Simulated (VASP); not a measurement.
A run of VASP 6.6.1 is set up as follows.

Contents of INCAR:

```
SYSTEM = MgO
PREC = Accurate
ENCUT = 520
EDIFF = 1E-6
ISMEAR = -1
SIGMA = 0.02
LREAL = .False.
LASPH = .True.
NELM = 60
ALGO = Normal
ISIF = 2
LWAVE = .False.
LCHARG = .True.
GGA = PE
LELF = .True.
LVHAR = .True.
NBANDS = 16
```

KPOINTS

```
Automatic mesh
0
Gamma
  12 12 6
  0 0 0
```

File POSCAR:

```
MgO
1.0
    3.3138559196      0.0000000000      0.0000000000
   -1.6569279599      2.8698834109      0.0000000000
    0.0000000000      0.0000000000      5.1241531402
Mg O
2 2
Direct
    0.3333333333      0.6666666667     -0.0083264846
    0.6666666667      0.3333333333      0.4916735154
    0.3333333333      0.6666666667      0.3833264846
    0.6666666667      0.3333333333      0.8833264846
```

Potentials or basis: VASP PAW PBE potentials, release 64 (Mg, O).

Launch:

```console
$ cat potpaw_PBE.64/Mg/POTCAR potpaw_PBE.64/O/POTCAR > POTCAR
$ mpirun -np 1 vasp_std > vasp.out
```

Q: Predict the band gap on the k mesh.

A: 3.40 eV.

Q: Predict the pressure.

A: -0.4 GPa.

Caveat: the structure was generated, so it needn't be the stable form of MgO. A k mesh can miss the band edges.

Timing: the PBE single point behind this (4 atoms in its input) needed 47 s of wall time on one MPI rank of Intel Xeon Platinum 8375C (Ice Lake). The host was shared, so the time is rough.
